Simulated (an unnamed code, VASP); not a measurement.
**Mg2H: VASP beside the unnamed code**

```
CELL_PARAMETERS angstrom
0.00000 2.76598 2.76598
2.76598 0.00000 2.76598
2.76598 2.76598 0.00000
ATOMIC_POSITIONS crystal
Mg 0.25000 0.25000 0.25000
Mg 0.75000 0.75000 0.75000
H 0.00000 0.00000 0.00000
```

Alike in both runs: task relaxation of cell and atoms; functional PBE; k mesh 6 × 6 × 6; occupations gaussian, width 0.1 eV; no spin polarisation.

|  | VASP | unnamed code |
| --- | --- | --- |
| version | VASP 6.6.1 | unnamed code |
| potentials or method | VASP PAW PBE potentials, release 64 (Mg, H), cutoff 600 eV | scalar-relativistic, plane waves, PAW |
| valence electrons in the cell | 5 | 21 |

|  | VASP | unnamed code | unnamed code less VASP |
| --- | --- | --- | --- |
| gap on the k mesh at the Fermi level, each at its own relaxed structure (eV) | none | none | - |
| relaxed volume (Å³/atom) | 17.02 | 17.03 | +0.011 |
| relaxed cell length with the largest relative difference (Å) | 4.164 | 4.165 | +0.0009 |

A gap of «none» marks a metal or a gap that the smearing closes. VASP's potentials hold 5 valence electrons a cell and the unnamed code's 21, so a difference there can come from the potentials and not from the codes.

Noted on VASP's run: the volume moved by over 15 %.

How long it took:

|  | VASP | unnamed code |
| --- | --- | --- |
| wall time | not given | 3.3 s |
| run on | 1 core | 1 thread |
| processor | AMD EPYC 9R14 (Zen 4) | Intel Xeon 6975P-C (Granite Rapids) |
| launch command | `mpirun -np 1 vasp_std > vasp.out` | `dft run input.yaml --threads 1 --pin off --max-ram 2048MiB --backend cpu --events-out ev --progress --plain --runs-dir out` |

Each time is that of a single run on a host shared with other jobs, which can slow it. The unnamed code's time covers its whole relaxation, of 6 steps. The unnamed code was a development build.
